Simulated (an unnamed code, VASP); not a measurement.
**One calculation of NaTiBr3, two programs**

File INCAR:

```
PREC = Accurate
ENCUT = 600
EDIFF = 1E-6
ISMEAR = 0
SIGMA = 0.1
LREAL = F
LASPH = T
NELM = 150
ALGO = Normal
ISIF = 3
LWAVE = F
LCHARG = F
ISPIN = 2
MAGMOM = 0 1.2 0 0 0
LORBIT = 11
LMAXMIX = 4
GGA = PE
IBRION = 2
NSW = 90
EDIFFG = -0.04
```

Contents of KPOINTS:

```
regular mesh
0
Gamma
  4 4 4
```

The input POSCAR:

```
NaTiBr3
1.0
    4.9011461337      0.0000000000      0.0000000000
    0.0000000000      4.9011461337      0.0000000000
    0.0000000000      0.0000000000      4.9011461337
Na Ti Br
1 1 3
Direct
    0.0000000000      0.0000000000      0.0000000000
    0.5000000000      0.5000000000      0.5000000000
    0.0000000000      0.5000000000      0.5000000000
    0.5000000000      0.0000000000      0.5000000000
    0.5000000000      0.5000000000      0.0000000000
```

Input for the unnamed code:

```yaml
crystal:
  lattice:
    - [4.9011461337, 0.0, 0.0]
    - [0.0, 4.9011461337, 0.0]
    - [0.0, 0.0, 4.9011461337]
  atoms:
    - { symbol: Na, position: [0.0, 0.0, 0.0] }
    - { symbol: Ti, position: [0.5, 0.5, 0.5], spin: 1.2 }
    - { symbol: Br, position: [0.0, 0.5, 0.5] }
    - { symbol: Br, position: [0.5, 0.0, 0.5] }
    - { symbol: Br, position: [0.5, 0.5, 0.0] }
basis:
  ecutwfc: 420
kpoints:
  mp_grid: { grid: [4, 4, 4] }
hamiltonian:
  xc: pbe
scf:
  occupations: { method: gaussian, width: 0.1 }
  lower_state_search: "off"
output:
  forces: true
  stress: true
  eigenvalues: true
  populations: true
magnetization:
  spin_polarized: true
relax:
  adjacent_minimum: "off"
  f_tol: 0.04
  max_steps: 70
  cell: { stress_tol: 0.4 }
```

Alike in both runs: task relaxation of cell and atoms; functional PBE; k mesh 4 × 4 × 4; occupations gaussian, width 0.1 eV; collinear spin.

|  | VASP | unnamed code |
| --- | --- | --- |
| version | VASP 6.6.1 | unnamed code |
| potentials or method | VASP PAW PBE potentials, release 64 (Na_pv, Ti_sv, Br), cutoff 600 eV | scalar-relativistic, plane waves, PAW |
| valence electrons in the cell | 40 | 42 |

VASP gave:

- gap on the k mesh at the Fermi level, each at its own relaxed structure (eV): none
- net moment per atom (μB): 0.40
- size of the moment on the site where the two differ most (μB): 1.57
- relaxed volume (Å³/atom): 29.78
- relaxed length of the cell vector where the two differ most in proportion (Å): 5.300

Task: Estimate the unnamed code's values.

Result: gap on the k mesh at the Fermi level, each at its own relaxed structure (eV): none; net moment per atom (μB): 0.40; size of the moment on the site where the two differ most (μB): 1.52; relaxed volume (Å³/atom): 29.58; relaxed length of the cell vector where the two differ most in proportion (Å): 5.288.

Site moments also hang on the region over which each program counts them. A gap of «none» marks a metal or a gap that the smearing closes. VASP's potentials hold 40 valence electrons a cell and the unnamed code's 42, so a difference there can come from the potentials and not from the codes.

Noted on VASP's run: the volume moved by over 15 %.

Run times:

- unnamed code: 29 s of wall time on 1 thread of an Arm Neoverse V2, started by `dft run input.yaml --threads 1 --pin off --max-ram 2560MiB --backend cpu --events-out ev --progress --plain --runs-dir out`.

Each run was timed once on a host shared with other jobs, which can slow it. The unnamed code's time covers its whole relaxation, of 5 steps. The unnamed code was a development build. These times show the scale of the cost.
